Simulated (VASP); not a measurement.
# Sn (Fd-3m) in VASP: single point with PBE

Aim: the single point of Sn with PBE.

All numbers are computed with VASP 6.6.1; they aren't measurements. Logs are shortened: lines on timing, memory, paths and dates and some standing lists are left out, and cuts for length are marked.

## Step 1: The cell of the first run

Symmetry: Fd-3m, No. 227, cubic system. Conventional cell: a = 6.655 Å, b = 6.655 Å, c = 6.655 Å, α = 90.00°, β = 90.00°, γ = 90.00°. Sn (site symmetry -43m) has 4 Sn at 2.88 Å within 3.8 Å.

This isn't the form of Sn at room conditions, which is tetragonal (white tin).

## Step 2: Single point, PBE

Input file INCAR:

```
ALGO     = Normal         # electronic algorithm
EDIFF    = 1E-6           # SCF threshold, eV
ENCUT    = 500            # plane-wave cutoff, eV
GGA      = PE             # functional
GGA_COMPAT= F            
ISIF     = 2              # what is computed and relaxed
ISMEAR   = 0              # smearing method
LASPH    = T              # aspherical terms in the spheres
LCHARG   = F              # write CHGCAR
LREAL    = F              # projectors in reciprocal space
LWAVE    = F              # write WAVECAR
NBANDS   = 21             # bands
NELM     = 120            # most SCF steps
PREC     = Accurate       # precision mode
SIGMA    = 0.1            # smearing width, eV
```

Input file KPOINTS:

```
k-points
0
Gamma
  12 12 12
```

Input file POSCAR:

```
Sn
1.0
    0.0000000000      3.3276033101      3.3276033101
    3.3276033101      0.0000000000      3.3276033101
    3.3276033101      3.3276033101      0.0000000000
Sn
2
Direct
    0.0000000000      0.0000000000      0.0000000000
    0.2500000000      0.2500000000      0.2500000000
```

Potentials or basis: VASP PAW PBE potentials, release 64 (Sn_d).

On the command line:

```
$ cat potpaw_PBE.64/Sn_d/POTCAR > POTCAR
$ mpirun -np 1 vasp_std > vasp.out
```

OUTCAR:

```text
EDIFF = 1E-6
   ENCUT = 500
   GGA = PE
   ISIF = 2
   ISMEAR = 0
   LASPH = T
   LREAL = F
   NELM = 120
   PREC = Accurate

 ion  position               nearest neighbor table
   1  0.000  0.000  0.000-   2 2.88   2 2.88   2 2.88   2 2.88
   2  0.250  0.250  0.250-   1 2.88   1 2.88   1 2.88   1 2.88

  LATTYP: Found a face centered cubic cell.
 ALAT       =     6.6552066202

  Lattice vectors:

 A1 = (   0.0000000000,   3.3276033101,   3.3276033101)
 A2 = (   3.3276033101,   0.0000000000,   3.3276033101)
 A3 = (   3.3276033101,   3.3276033101,   0.0000000000)

Analysis of symmetry for initial positions (statically):
=====================================================================
 Subroutine PRICEL returns:
 Original cell was already a primitive cell.

 Routine SETGRP: Setting up the symmetry group for a
 face centered cubic supercell.

 Subroutine GETGRP returns: Found 48 space group operations
 (whereof 24 operations were pure point group operations)
 out of a pool of 48 trial point group operations.

The static configuration has the point symmetry T_d .
 The point group associated with its full space group is O_h .

Analysis of symmetry for dynamics (positions and initial velocities):
=====================================================================
 Subroutine PRICEL returns:
 Original cell was already a primitive cell.

 Routine SETGRP: Setting up the symmetry group for a
 face centered cubic supercell.

 Subroutine GETGRP returns: Found 48 space group operations
 (whereof 24 operations were pure point group operations)
 out of a pool of 48 trial point group operations.

The dynamic configuration has the point symmetry T_d .
 The point group associated with its full space group is O_h .

 Subroutine INISYM returns: Found 48 space group operations
 (whereof 24 operations are pure point group operations),
 and found     1 'primitive' translations

----------------------------------------------------------------------------------------

                                     Primitive cell

  volume of cell :      73.6927

  direct lattice vectors                    reciprocal lattice vectors
     0.000000000  3.327603310  3.327603310    -0.150258295  0.150258295  0.150258295
     3.327603310  0.000000000  3.327603310     0.150258295 -0.150258295  0.150258295
     3.327603310  3.327603310  0.000000000     0.150258295  0.150258295 -0.150258295

  length of vectors
     4.705941731  4.705941731  4.705941731     0.260255001  0.260255001  0.260255001

  position of ions in fractional coordinates (direct lattice)
     0.000000000  0.000000000  0.000000000
     0.250000000  0.250000000  0.250000000

  ion indices of the primitive-cell ions
   primitive index   ion index
                 1           1
                 2           2

----------------------------------------------------------------------------------------

 KPOINTS: k-points

Automatic generation of k-mesh.
 Grid dimensions read from file:
 generate k-points for:   12   12   12

 Generating k-lattice:

  Cartesian coordinates                     Fractional coordinates (reciprocal lattice)
    -0.012521525  0.012521525  0.012521525     0.083333333  0.000000000  0.000000000
     0.012521525 -0.012521525  0.012521525     0.000000000  0.083333333  0.000000000
     0.012521525  0.012521525 -0.012521525     0.000000000  0.000000000  0.083333333

  Length of vectors
     0.021687917  0.021687917  0.021687917

  Shift w.r.t. Gamma in fractional coordinates (k-lattice)
     0.000000000  0.000000000  0.000000000

 Subroutine IBZKPT returns following result:
 ===========================================

 Found     72 irreducible k-points:

 Following reciprocal coordinates:
            Coordinates               Weight
  0.000000  0.000000  0.000000      1.000000
  0.083333  0.000000  0.000000      8.000000
  0.166667  0.000000  0.000000      8.000000
  0.250000  0.000000  0.000000      8.000000
  0.333333  0.000000  0.000000      8.000000
  0.416667  0.000000  0.000000      8.000000
[... 16 lines left out ...]
  0.500000  0.166667  0.000000     24.000000
 -0.416667  0.166667  0.000000     24.000000
 [... further k-points ...]
   k-points           NKPTS =     72   k-points in BZ     NKDIM =     72   number of bands    NBANDS=     21
   number of dos      NEDOS =    301   number of ions     NIONS =      2
   total plane-waves  NPLWV =  46656
   dimension x,y,z NGX =    36 NGY =   36 NGZ =   36
   dimension x,y,z NGXF=    72 NGYF=   72 NGZF=   72
   ions per type =               2
   NGX,Y,Z   is equivalent  to a cutoff of  12.72, 12.72, 12.72 a.u.
   NGXF,Y,Z  is equivalent  to a cutoff of  25.44, 25.44, 25.44 a.u.
 SYSTEM =  unknown system
   PREC   = accura    normal or accurate (medium, high low for compatibility)
   ISTART =      0    job   : 0-new  1-cont  2-samecut
   ICHARG =      2    charge: 1-file 2-atom 10-const
   ISPIN  =      1    spin polarized calculation?
   LNONCOLLINEAR =      F non collinear calculations
   LSORBIT =      F    spin-orbit coupling
   LASPH  =      T    aspherical Exc in radial PAW
   ENCUT  =  500.0 eV  36.75 Ry    6.06 a.u.   8.58  8.58  8.58*2*pi/ulx,y,z
   NELM   =    120;   NELMIN=  2; NELMDL= -5     # of ELM steps
   EDIFF  = 0.1E-05   stopping-criterion for ELM
   LREAL  =      F    real-space projection
   EDIFFG = 0.1E-04   stopping-criterion for IOM
   NSW    =      0    number of steps for IOM
   IBRION =     -1    ionic relax: 0-MD 1-quasi-New 2-CG
   NFREE  =      0    steps in history (QN), initial steepest desc. (CG)
   ISIF   =      2    stress and relaxation
   ISYM   =      2    0-nonsym 1-usesym 2-fastsym
   POTIM  = 0.5000    time-step for ionic-motion
   TEBEG  =    0.0;   TEEND  =   0.0 temperature during run
   PSTRESS=    0.0 pullay stress
   NELECT =      28.0000    total number of electrons
   NUPDOWN=      -1.0000    fix difference up-down
   EMIN   =  10.00;   EMAX   =-10.00  energy-range for DOS
   EFERMI =   0.00;   METHOD = LEGACY
   ISMEAR =     0;   SIGMA  =   0.10  broadening in eV -4-tet -1-fermi 0-gaus
   EFERMI_NEDOS =   21; number of points for ismear=-14 and -15
   IALGO  =     38    algorithm
   IMIX   =      4    mixing-type and parameters
     AMIX     =   0.40;   BMIX     =  1.00
     AMIX_MAG =   1.60;   BMIX_MAG =  1.00
  volume/ion in A,a.u.               =      36.85       248.65
  Fermi-wavevector in a.u.,A,eV,Ry     =   1.185730  2.240706 19.129201  1.405957
  Thomas-Fermi vector in A             =   2.321918
   LORBIT       =      0    0 simple, 1 ext, 2 COOP (PROOUT), +10 PAW based schemes
   GGA     = PE    functional components
   LHFCALC =     F    Hartree Fock is set to
   AEXX    =    0.0000 exact exchange contribution
   IVDW    =     0    specifies the selected vdW correction
   LEPSILON=     F    determine dielectric tensor
   LRPA    =     F    only Hartree local field effects (RPA)
 non-spin polarized calculation
 Gauss-broadening in eV      SIGMA  =   0.10
  energy-cutoff  :      500.00
  volume of cell :       73.69
 maximum number of plane-waves:      1895
 NGX is ok and might be reduce to    36

 number of electron      28.0000007 magnetization

 Free energy of the ion-electron system (eV)
  ---------------------------------------------------
  ext. energy  EPLUGINS =         0.00000000
  ---------------------------------------------------
  free energy    TOTEN  =        -7.69326235 eV

  energy without entropy =       -7.69196402  energy(sigma->0) =       -7.69261319

 E-fermi :   4.8483     XC(G=0):  -8.5497

 val. band max:        4.8337561922   @ k =   0.0833   0.0000   0.0000
 cond. band min:       4.8934879050   @ k =   0.3333   0.0000   0.0000
 fundamental gap:      0.0597317128
 Fermi energy:         4.8482987090

 k-point     1 :       0.0000    0.0000    0.0000
  band No.  band energies     occupation
      1     -16.6801      2.00000
      2     -16.6801      2.00000
      3     -16.6801      2.00000
      4     -16.6303      2.00000
      5     -16.6303      2.00000
      6     -16.3781      2.00000
[... 13 lines left out ...]
     20      12.6546      0.00000
     21      12.6546      0.00000

 k-point     2 :       0.0833    0.0000    0.0000
  band No.  band energies     occupation
      1     -16.6845      2.00000
      2     -16.6845      2.00000
      3     -16.6786      2.00000
      4     -16.6243      2.00000
      5     -16.6243      2.00000
      6     -16.3915      2.00000
[... 13 lines left out ...]
     20      12.1388      0.00000
     21      12.1388      0.00000

 k-point     3 :       0.1667    0.0000    0.0000
  band No.  band energies     occupation
      1     -16.6931      2.00000
      2     -16.6931      2.00000
      3     -16.6746      2.00000
      4     -16.6115      2.00000
      5     -16.6115      2.00000
      6     -16.4054      2.00000
[... 13 lines left out ...]
     20      11.7173      0.00000
     21      11.7173      0.00000

 k-point     4 :       0.2500    0.0000    0.0000
  band No.  band energies     occupation
      1     -16.7008      2.00000
      2     -16.7008      2.00000
      3     -16.6690      2.00000
      4     -16.5985      2.00000
      5     -16.5985      2.00000
      6     -16.4171      2.00000
[... 13 lines left out ...]
     20      11.6764      0.00000
     21      11.6764      0.00000

 k-point     5 :       0.3333    0.0000    0.0000
  band No.  band energies     occupation
      1     -16.7061      2.00000
      2     -16.7061      2.00000
      3     -16.6631      2.00000
      4     -16.5886      2.00000
      5     -16.5886      2.00000
      6     -16.4253      2.00000
[... 13 lines left out ...]
     20      12.0803      0.00000
     21      12.0803      0.00000

 k-point     6 :       0.4167    0.0000    0.0000
  band No.  band energies     occupation
      1     -16.7089      2.00000
      2     -16.7089      2.00000
      3     -16.6587      2.00000
      4     -16.5829      2.00000
      5     -16.5829      2.00000
      6     -16.4297      2.00000
[... 13 lines left out ...]
     20      12.8285      0.00000
     21      12.8285      0.00000

 k-point     7 :       0.5000    0.0000    0.0000
  band No.  band energies     occupation
      1     -16.7098      2.00000
      2     -16.7098      2.00000
      3     -16.6571      2.00000
      4     -16.5811      2.00000
      5     -16.5811      2.00000
      6     -16.4310      2.00000
[... 13 lines left out ...]
     20      13.0918      0.00000
     21      13.4348      0.00000
[... 291 lines left out ...]
      1     -16.7027      2.00000
      2     -16.6983      2.00000
      3     -16.6778      2.00000
      4     -16.6021      2.00000
      5     -16.5736      2.00000
      6     -16.4595      2.00000
[... 13 lines left out ...]
     20      11.9981      0.00000
     21      12.8837      0.00000

 k-point    21 :       0.3333    0.1667    0.0000
  band No.  band energies     occupation
      1     -16.7142      2.00000
      2     -16.7048      2.00000
      3     -16.6639      2.00000
      4     -16.5894      2.00000
      5     -16.5604      2.00000
      6     -16.4719      2.00000
[... 13 lines left out ...]
     20      12.4072      0.00000
     21      13.0370      0.00000

 k-point    22 :       0.4167    0.1667    0.0000
  band No.  band energies     occupation
      1     -16.7230      2.00000
      2     -16.7102      2.00000
      3     -16.6486      2.00000
      4     -16.5773      2.00000
      5     -16.5546      2.00000
      6     -16.4753      2.00000
[... 13 lines left out ...]
     20      12.7692      0.00000
     21      13.5502      0.00000

 k-point    23 :       0.5000    0.1667    0.0000
  band No.  band energies     occupation
      1     -16.7280      2.00000
      2     -16.7141      2.00000
      3     -16.6359      2.00000
      4     -16.5670      2.00000
      5     -16.5577      2.00000
      6     -16.4687      2.00000
[... 13 lines left out ...]
     20      13.2381      0.00000
     21      13.5393      0.00000

 k-point    24 :      -0.4167    0.1667    0.0000
  band No.  band energies     occupation
      1     -16.7286      2.00000
      2     -16.7163      2.00000
      3     -16.6299      2.00000
      4     -16.5675      2.00000
      5     -16.5600      2.00000
      6     -16.4536      2.00000
[... 13 lines left out ...]
     20      12.5471      0.00000
     21      12.7538      0.00000

 [... further k-points ...]
[... 5 lines left out ...]
  --------------------------------------------------------------------------------------
  -------------------------------------------------------------------------------------
  Total       -0.0163654     -0.0163654     -0.0163654      0.0000000     -0.0000000     -0.0000000
  in kB       -0.3558046     -0.3558046     -0.3558046      0.0000000     -0.0000000     -0.0000000
  external PRESSURE =      -0.3558046 kB  Pullay stress =       0.0000000 kB

 VOLUME and BASIS-vectors are now :
 -----------------------------------------------------------------------------
  energy-cutoff  :      500.00
  volume of cell :       73.69
      direct lattice vectors                 reciprocal lattice vectors
     0.000000000  3.327603310  3.327603310    -0.150258295  0.150258295  0.150258295
     3.327603310  0.000000000  3.327603310     0.150258295 -0.150258295  0.150258295
     3.327603310  3.327603310  0.000000000     0.150258295  0.150258295 -0.150258295

 POSITION                                       TOTAL-FORCE (eV/Angst)
 -----------------------------------------------------------------------------------
      0.00000      0.00000      0.00000         0.000000      0.000000      0.000000
      1.66380      1.66380      1.66380        -0.000000     -0.000000     -0.000000
 -----------------------------------------------------------------------------------
    total drift:                                0.000000      0.000000      0.000000

  FREE ENERGIE OF THE ION-ELECTRON SYSTEM (eV)
  ---------------------------------------------------
  free  energy   TOTEN  =        -7.6932623520 eV

  energy  without entropy=       -7.6919640198  energy(sigma->0) =       -7.69261319
```

It took 68 s on 1 thread of Intel Xeon (Emerald Rapids), shared host; peak memory 0.24 GiB.

Results:

| Property | Result |
| --- | --- |
| Free energy | -7.6933 eV |
| Pressure | 0.0 GPa |
| Band gap on the k mesh | zero (bands 14 and 15 overlap by 0.23 eV) |

Caveat: spin-orbit coupling is left out, which moves the levels of the heavy elements.

The gap in the log of VASP goes by the Fermi energy; the results here count the filled bands.